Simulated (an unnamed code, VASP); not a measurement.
**Two plane-wave programs on Zr**

```
CELL_PARAMETERS angstrom
3.08226 0.00000 0.00000
-1.54113 2.66931 0.00000
0.00000 0.00000 10.04446
ATOMIC_POSITIONS crystal
Zr 0.00000 0.00000 0.00000
Zr 0.00000 0.00000 0.50000
Zr 0.33333 0.66667 0.25000
Zr 0.66667 0.33333 0.75000
```

Alike in both runs: task single point; functional PBEsol; k mesh 13 × 13 × 4; occupations fermi-dirac, width 0.1 eV; no spin polarisation.

|  | VASP | unnamed code |
| --- | --- | --- |
| version | VASP 6.6.1 | unnamed code |
| potentials or method | VASP PAW PBE potentials, release 64 (Zr_sv) | plane waves (420 eV) with PAW, scalar-relativistic |
| plane-wave cutoff (eV) | 520 | 420 |
| valence electrons in the cell | 48 | 48 |

|  | VASP | unnamed code | unnamed code less VASP |
| --- | --- | --- | --- |
| pressure (GPa) | 9.2 | 9.2 | -0.08 |
| traceless stress, the component that is largest in VASP (GPa) | 0.56 | 0.57 | +0.009 |

VASP's potentials were made for PBE, not for PBEsol, and the unnamed code warns of the same on its side. With one functional, cell and mesh, what is left measures potentials, basis and numerics.

Time and hardware:

- unnamed code: 2.6 s of wall time on 2 threads of an Intel Xeon 6975P-C (Granite Rapids).

Each time is that of a single run on a shared host, so it is rough. A time includes anything else that the run computed. The unnamed code was a development build.
